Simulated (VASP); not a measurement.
# Si2Br (Fd-3m) in VASP: a series of runs

Runs on Si2Br. Level: PBE. Tasks: single point.

All numbers are computed with VASP 6.6.1; they aren't measurements. Logs are shortened: lines on timing, memory, paths and dates and some standing lists are left out, and cuts for length are marked.

### 1 The cell of the first run

Symmetry: Fd-3m, No. 227, cubic system. The conventional cell has a = 7.746 Å, b = 7.746 Å, c = 7.746 Å, α = 90.00°, β = 90.00°, γ = 90.00°. Si (site symmetry -3m) has 6 Si at 2.74 Å and 6 Br at 3.21 Å within 3.6 Å. Within 4.2 Å of Br (site symmetry -43m) lie 12 Si at 3.21 Å and 4 Br at 3.35 Å.

The cell was generated, and may not be a known phase.

### 2 Single point, PBE

INCAR

```
PREC = Accurate ; ENCUT = 500
EDIFF = 1E-6 ; ISMEAR = 0
SIGMA = 0.1 ; LREAL = F
LASPH = T ; NELM = 120
ALGO = Normal ; ISIF = 2
LWAVE = F ; LCHARG = F
GGA = PE ; NBANDS = 24
GGA_COMPAT = F
```

KPOINTS

```
regular mesh
0
Gamma
  8 8 8
```

POSCAR

```
Si2Br
1.0
    0.0000000000      3.8728948452      3.8728948452
    3.8728948452      0.0000000000      3.8728948452
    3.8728948452      3.8728948452      0.0000000000
Si Br
4 2
Direct
    0.6250000000      0.6250000000      0.1250000000
    0.6250000000      0.1250000000      0.6250000000
    0.6250000000      0.6250000000      0.6250000000
    0.1250000000      0.6250000000      0.6250000000
    0.2500000000      0.2500000000      0.2500000000
    0.0000000000      0.0000000000      0.0000000000
```

Potentials or basis: VASP PAW PBE potentials, release 64 (Si, Br).

Launch:

```console
cat potpaw_PBE.64/Si/POTCAR potpaw_PBE.64/Br/POTCAR > POTCAR
mpirun -np 1 vasp_std > vasp.out
```

OUTCAR:

```text
PREC = Accurate
   ENCUT = 500
   EDIFF = 1E-6
   ISMEAR = 0
   LREAL = F
   LASPH = T
   NELM = 120
   ISIF = 2
   GGA = PE

 ion  position               nearest neighbor table
   1  0.625  0.625  0.125-   3 2.74   2 2.74   3 2.74   4 2.74   2 2.74   4 2.74
   2  0.625  0.125  0.625-   3 2.74   1 2.74   1 2.74   3 2.74   4 2.74   4 2.74
   3  0.625  0.625  0.625-   1 2.74   2 2.74   4 2.74   1 2.74   2 2.74   4 2.74
   4  0.125  0.625  0.625-   3 2.74   1 2.74   2 2.74   1 2.74   2 2.74   3 2.74
   5  0.250  0.250  0.250-
   6  0.000  0.000  0.000-

  LATTYP: Found a face centered cubic cell.
 ALAT       =     7.7457896904

  Lattice vectors:

 A1 = (   0.0000000000,   3.8728948452,   3.8728948452)
 A2 = (   3.8728948452,   0.0000000000,   3.8728948452)
 A3 = (   3.8728948452,   3.8728948452,   0.0000000000)

Analysis of symmetry for initial positions (statically):
=====================================================================
 Subroutine PRICEL returns:
 Original cell was already a primitive cell.

 Routine SETGRP: Setting up the symmetry group for a
 face centered cubic supercell.

 Subroutine GETGRP returns: Found 48 space group operations
 (whereof 24 operations were pure point group operations)
 out of a pool of 48 trial point group operations.

The static configuration has the point symmetry T_d .
 The point group associated with its full space group is O_h .

Analysis of symmetry for dynamics (positions and initial velocities):
=====================================================================
 Subroutine PRICEL returns:
 Original cell was already a primitive cell.

 Routine SETGRP: Setting up the symmetry group for a
 face centered cubic supercell.

 Subroutine GETGRP returns: Found 48 space group operations
 (whereof 24 operations were pure point group operations)
 out of a pool of 48 trial point group operations.

The dynamic configuration has the point symmetry T_d .
 The point group associated with its full space group is O_h .

 Subroutine INISYM returns: Found 48 space group operations
 (whereof 24 operations are pure point group operations),
 and found     1 'primitive' translations

----------------------------------------------------------------------------------------

                                     Primitive cell

  volume of cell :     116.1815

  direct lattice vectors                    reciprocal lattice vectors
     0.000000000  3.872894845  3.872894845    -0.129102395  0.129102395  0.129102395
     3.872894845  0.000000000  3.872894845     0.129102395 -0.129102395  0.129102395
     3.872894845  3.872894845  0.000000000     0.129102395  0.129102395 -0.129102395

  length of vectors
     5.477100416  5.477100416  5.477100416     0.223611907  0.223611907  0.223611907

  position of ions in fractional coordinates (direct lattice)
     0.625000000  0.625000000  0.125000000
     0.625000000  0.125000000  0.625000000
     0.625000000  0.625000000  0.625000000
     0.125000000  0.625000000  0.625000000
     0.250000000  0.250000000  0.250000000
     0.000000000  0.000000000  0.000000000

  ion indices of the primitive-cell ions
   primitive index   ion index
                 1           1
                 2           2
                 3           3
                 4           4
                 5           5
                 6           6

----------------------------------------------------------------------------------------

 KPOINTS: regular mesh

Automatic generation of k-mesh.
 Grid dimensions read from file:
 generate k-points for:    8    8    8

 Generating k-lattice:

  Cartesian coordinates                     Fractional coordinates (reciprocal lattice)
    -0.016137799  0.016137799  0.016137799     0.125000000  0.000000000  0.000000000
     0.016137799 -0.016137799  0.016137799     0.000000000  0.125000000  0.000000000
     0.016137799  0.016137799 -0.016137799     0.000000000  0.000000000  0.125000000

  Length of vectors
     0.027951488  0.027951488  0.027951488

  Shift w.r.t. Gamma in fractional coordinates (k-lattice)
     0.000000000  0.000000000  0.000000000

 Subroutine IBZKPT returns following result:
 ===========================================

 Found     29 irreducible k-points:

 Following reciprocal coordinates:
            Coordinates               Weight
  0.000000  0.000000  0.000000      1.000000
  0.125000  0.000000  0.000000      8.000000
  0.250000  0.000000  0.000000      8.000000
  0.375000  0.000000  0.000000      8.000000
  0.500000  0.000000  0.000000      4.000000
  0.125000  0.125000  0.000000      6.000000
[... 16 lines left out ...]
  0.500000  0.250000  0.125000     48.000000
 -0.375000  0.250000  0.125000     24.000000
 [... further k-points ...]
   k-points           NKPTS =     29   k-points in BZ     NKDIM =     29   number of bands    NBANDS=     24
   number of dos      NEDOS =    301   number of ions     NIONS =      6
   total plane-waves  NPLWV =  64000
   dimension x,y,z NGX =    40 NGY =   40 NGZ =   40
   dimension x,y,z NGXF=    80 NGYF=   80 NGZF=   80
   ions per type =               4   2
   NGX,Y,Z   is equivalent  to a cutoff of  12.14, 12.14, 12.14 a.u.
   NGXF,Y,Z  is equivalent  to a cutoff of  24.28, 24.28, 24.28 a.u.
 SYSTEM =  unknown system
   PREC   = accura    normal or accurate (medium, high low for compatibility)
   ISTART =      0    job   : 0-new  1-cont  2-samecut
   ICHARG =      2    charge: 1-file 2-atom 10-const
   ISPIN  =      1    spin polarized calculation?
   LNONCOLLINEAR =      F non collinear calculations
   LSORBIT =      F    spin-orbit coupling
   LASPH  =      T    aspherical Exc in radial PAW
   ENCUT  =  500.0 eV  36.75 Ry    6.06 a.u.   9.99  9.99  9.99*2*pi/ulx,y,z
   NELM   =    120;   NELMIN=  2; NELMDL= -5     # of ELM steps
   EDIFF  = 0.1E-05   stopping-criterion for ELM
   LREAL  =      F    real-space projection
   EDIFFG = 0.1E-04   stopping-criterion for IOM
   NSW    =      0    number of steps for IOM
   IBRION =     -1    ionic relax: 0-MD 1-quasi-New 2-CG
   NFREE  =      0    steps in history (QN), initial steepest desc. (CG)
   ISIF   =      2    stress and relaxation
   ISYM   =      2    0-nonsym 1-usesym 2-fastsym
   POTIM  = 0.5000    time-step for ionic-motion
   TEBEG  =    0.0;   TEEND  =   0.0 temperature during run
   PSTRESS=    0.0 pullay stress
   NELECT =      30.0000    total number of electrons
   NUPDOWN=      -1.0000    fix difference up-down
   EMIN   =  10.00;   EMAX   =-10.00  energy-range for DOS
   EFERMI =   0.00;   METHOD = LEGACY
   ISMEAR =     0;   SIGMA  =   0.10  broadening in eV -4-tet -1-fermi 0-gaus
   EFERMI_NEDOS =   21; number of points for ismear=-14 and -15
   IALGO  =     38    algorithm
   IMIX   =      4    mixing-type and parameters
     AMIX     =   0.40;   BMIX     =  1.00
     AMIX_MAG =   1.60;   BMIX_MAG =  1.00
  volume/ion in A,a.u.               =      19.36       130.67
  Fermi-wavevector in a.u.,A,eV,Ry     =   1.042484  1.970010 14.786453  1.086774
  Thomas-Fermi vector in A             =   2.177152
   LORBIT       =      0    0 simple, 1 ext, 2 COOP (PROOUT), +10 PAW based schemes
   GGA     = PE    functional components
   LHFCALC =     F    Hartree Fock is set to
   AEXX    =    0.0000 exact exchange contribution
   IVDW    =     0    specifies the selected vdW correction
   LEPSILON=     F    determine dielectric tensor
   LRPA    =     F    only Hartree local field effects (RPA)
 non-spin polarized calculation
 Gauss-broadening in eV      SIGMA  =   0.10
  energy-cutoff  :      500.00
  volume of cell :      116.18
 maximum number of plane-waves:      2996
   NGX = 19   NGY = 19   NGZ = 19

 number of electron      29.9999998 magnetization

 Free energy of the ion-electron system (eV)
  ---------------------------------------------------
  ext. energy  EPLUGINS =         0.00000000
  ---------------------------------------------------
  free energy    TOTEN  =       -20.99722404 eV

  energy without entropy =      -20.96645885  energy(sigma->0) =      -20.98184144

 E-fermi :   6.2506     XC(G=0): -10.2392

 val. band max:        6.2482628513   @ k =   0.2500   0.0000   0.0000
 cond. band min:       6.2530362518   @ k =   0.5000   0.3750   0.1250
 fundamental gap:      0.0047734005
 Fermi energy:         6.2506170634

 k-point     1 :       0.0000    0.0000    0.0000
  band No.  band energies     occupation
      1      -9.8327      2.00000
      2      -8.4389      2.00000
      3      -4.0459      2.00000
      4       0.6592      2.00000
      5       0.9059      2.00000
      6       0.9059      2.00000
[... 16 lines left out ...]
     23      14.3302      0.00000
     24      14.3377      0.00000

 k-point     2 :       0.1250    0.0000    0.0000
  band No.  band energies     occupation
      1      -9.7860      2.00000
      2      -8.4761      2.00000
      3      -4.0729      2.00000
      4      -0.2824      2.00000
      5       0.6549      2.00000
      6       0.6549      2.00000
[... 16 lines left out ...]
     23      13.6741      0.00000
     24      14.4845      0.00000

 k-point     3 :       0.2500    0.0000    0.0000
  band No.  band energies     occupation
      1      -9.6589      2.00000
      2      -8.5781      2.00000
      3      -4.1529      2.00000
      4      -1.1783      2.00000
      5       0.4301      2.00000
      6       0.4301      2.00000
[... 16 lines left out ...]
     23      12.7502      0.00000
     24      14.0646      0.00000
[... 514 lines left out ...]
 k-point    23 :       0.5000    0.2500    0.1250
  band No.  band energies     occupation
      1      -9.3997      2.00000
      2      -8.7908      2.00000
      3      -4.1305      2.00000
      4      -2.3540      2.00000
      5      -0.2678      2.00000
      6       0.0068      2.00000
[... 16 lines left out ...]
     23      11.8910      0.00000
     24      12.5692      0.00000

 k-point    24 :      -0.3750    0.2500    0.1250
  band No.  band energies     occupation
      1      -9.3127      2.00000
      2      -8.8663      2.00000
      3      -4.1306      2.00000
      4      -2.5741      2.00000
      5      -0.2360      2.00000
      6      -0.0261      2.00000
[... 16 lines left out ...]
     23      11.8704      0.00000
     24      12.3476      0.00000

 [... further k-points ...]

------------------------ aborting loop because EDIFF is reached ----------------------------------------

  FORCE on cell =-STRESS in cart. coord.  units (eV):
  Direction    XX          YY          ZZ          XY          YZ          ZX
  --------------------------------------------------------------------------------------
  -------------------------------------------------------------------------------------
  Total        0.0105494      0.0105494      0.0105494     -0.0000000     -0.0000000      0.0000000
  in kB        0.1454788      0.1454788      0.1454788     -0.0000000     -0.0000000      0.0000000
  external PRESSURE =       0.1454788 kB  Pullay stress =       0.0000000 kB

 VOLUME and BASIS-vectors are now :
 -----------------------------------------------------------------------------
  energy-cutoff  :      500.00
  volume of cell :      116.18
      direct lattice vectors                 reciprocal lattice vectors
     0.000000000  3.872894845  3.872894845    -0.129102395  0.129102395  0.129102395
     3.872894845  0.000000000  3.872894845     0.129102395 -0.129102395  0.129102395
     3.872894845  3.872894845  0.000000000     0.129102395  0.129102395 -0.129102395

 POSITION                                       TOTAL-FORCE (eV/Angst)
 -----------------------------------------------------------------------------------
      2.90467      2.90467      4.84112         0.000000      0.000000      0.000000
      2.90467      4.84112      2.90467         0.000000      0.000000      0.000000
      4.84112      4.84112      4.84112         0.000000      0.000000     -0.000000
      4.84112      2.90467      2.90467         0.000000      0.000000     -0.000000
      1.93645      1.93645      1.93645         0.000000     -0.000000      0.000000
      0.00000      0.00000      0.00000        -0.000000      0.000000     -0.000000
 -----------------------------------------------------------------------------------
    total drift:                               -0.000000     -0.000000      0.000000

  FREE ENERGIE OF THE ION-ELECTRON SYSTEM (eV)
  ---------------------------------------------------
  free  energy   TOTEN  =       -20.9972240388 eV

  energy  without entropy=      -20.9664588482  energy(sigma->0) =      -20.98184144
```

Wall time 73 s (1 thread of Intel Xeon 8481C, shared host); peak memory 0.25 GiB.

What came out:

```
Free energy            : -20.9972 eV
Pressure               : 0.0 GPa
Band gap on the k mesh : zero (bands 15 and 16 overlap by 1.31 eV)
```

### 3 Single point, PBE

This run uses another cell than the first one, of 19.30 Å³/atom.

INCAR

```
PREC     = Accurate       # precision mode
ENCUT    = 500            # plane-wave cutoff, eV
EDIFF    = 1E-6           # SCF threshold, eV
ISMEAR   = 0              # smearing method
SIGMA    = 0.1            # smearing width, eV
LREAL    = False          # projectors in reciprocal space
LASPH    = True           # aspherical terms in the spheres
NELM     = 120            # most SCF steps
ALGO     = Normal         # electronic algorithm
ISIF     = 2              # what is computed and relaxed
LWAVE    = False          # write WAVECAR
LCHARG   = True           # write CHGCAR
GGA      = PE             # functional
LELF     = True           # ELF
LVHAR    = True         
NBANDS   = 24             # bands
GGA_COMPAT= False
```

KPOINTS

```
regular mesh
0
Gamma
  4 4 4
```

POSCAR

```
Si2Br
1.0
    0.0000000000      3.8689792759      3.8689792759
    3.8689792759      0.0000000000      3.8689792759
    3.8689792759      3.8689792759      0.0000000000
Si Br
4 2
Direct
    0.1250000000      0.1250000000      0.6250000000
    0.1250000000      0.6250000000      0.1250000000
    0.1250000000      0.1250000000      0.1250000000
    0.6250000000      0.1250000000      0.1250000000
    0.7500000000      0.7500000000      0.7500000000
    0.5000000000      0.5000000000      0.5000000000
```

Potentials or basis: VASP PAW PBE potentials, release 64 (Si, Br).

Launch:

```console
cat potpaw_PBE.64/Si/POTCAR potpaw_PBE.64/Br/POTCAR > POTCAR
mpirun -np 1 vasp_std > vasp.out
```

Run time: 37 s. Hardware: 1 thread of Intel Xeon 8481C, shared host; peak memory 0.23 GiB.

Results (log left out):

- Free energy: -21.1432 eV
- Pressure: 0.0 GPa
- Band gap on the k mesh: zero (bands 15 and 16 overlap by 1.32 eV)

Levels at points of the mesh, in eV from the Fermi level:
```tsv
k point	band 11	band 12	band 13	band 14	band 15	band 16	band 17	band 18	band 19	band 20
(0.00, 0.00, 0.00)	-4.03	-4.03	-4.03	-1.47	-1.47	0.54	0.54	0.54	4.76	6.36
(0.50, 0.00, 0.00)	-2.56	-2.56	-1.36	-0.66	-0.66	1.34	1.81	1.81	2.57	2.61
(0.50, 0.50, 0.00)	-2.42	-2.42	-1.31	-1.31	0.68	0.68	0.74	0.74	1.34	1.34
```

The gap in the log of VASP goes by the Fermi energy; the results here count the filled bands.